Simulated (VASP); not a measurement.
Wanted: the native input for a VASP 6.6.1 run.

* Task: single point
* Functional: PBE
* Potentials or basis: VASP PAW PBE potentials, release 64 (Ga_d, N)
* Cutoff: 520 eV
* k mesh: 8 × 6 × 1
* Occupations: gaussian, width 0.03 eV
* Spin: no spin polarisation
* Dipole correction: yes
* Further INCAR settings: ALGO = Normal; EDIFF = 1e-06; NBANDS = 46; NELMDL = -8

The structure of GaN lies in POSCAR:

```
GaN
1.0
    3.2165054341      0.0000000000      0.0000000000
    0.0000000000      4.5488256303      0.0000000000
    0.0000000000      0.0000000000     18.8247877185
Ga N
4 4
Direct
    0.0000000000      0.0361709976      0.3835968507
    0.5000000000      0.4921189330      0.4533523451
    0.0000000000     -0.0078810256      0.5466476714
    0.5000000000      0.5361710261      0.6164031577
    0.5000000000      0.2359524126      0.3701945087
    0.0000000000      0.7357575484      0.4568402604
    0.5000000000      0.2357575927      0.5431596945
    0.0000000000      0.7359525152      0.6298055114
```

These files were run (other wordings do the same):

INCAR

```
SYSTEM = GaN
  PREC = Accurate
  ENCUT = 520
  EDIFF = 1E-6
  ISMEAR = 0
  SIGMA = 0.03
  LREAL = .False.
  LASPH = .True.
  NELM = 120
  ALGO = Normal
  ISIF = 2
  LWAVE = .False.
  LCHARG = .True.
  LDIPOL = .True.
  IDIPOL = 3
  DIPOL = 0.5 0.5 0.500
  GGA = PE
  LELF = .True.
  LVHAR = .True.
  LVACPOTAV = .True.
  NBANDS = 46
  GGA_COMPAT = .False.
  NELMDL = -8
```

KPOINTS

```
Automatic mesh
0
Gamma
  8 6 1
  0 0 0
```

Potentials or basis: VASP PAW PBE potentials, release 64 (Ga_d, N).

Command:

```sh
$ cat potpaw_PBE.64/Ga_d/POTCAR potpaw_PBE.64/N/POTCAR > POTCAR
$ mpirun -np 1 vasp_std > vasp.out
```

Results of the run:

| Item | Value |
| --- | --- |
| Largest force | 0.022 eV/Å |
| Band gap on the k mesh | 1.53 eV (least direct gap 1.71 eV) |

Wall time 5.1 min on 1 thread of Oxide Virtual Turin-like Processor (shared host), peak memory 0.41 GiB.
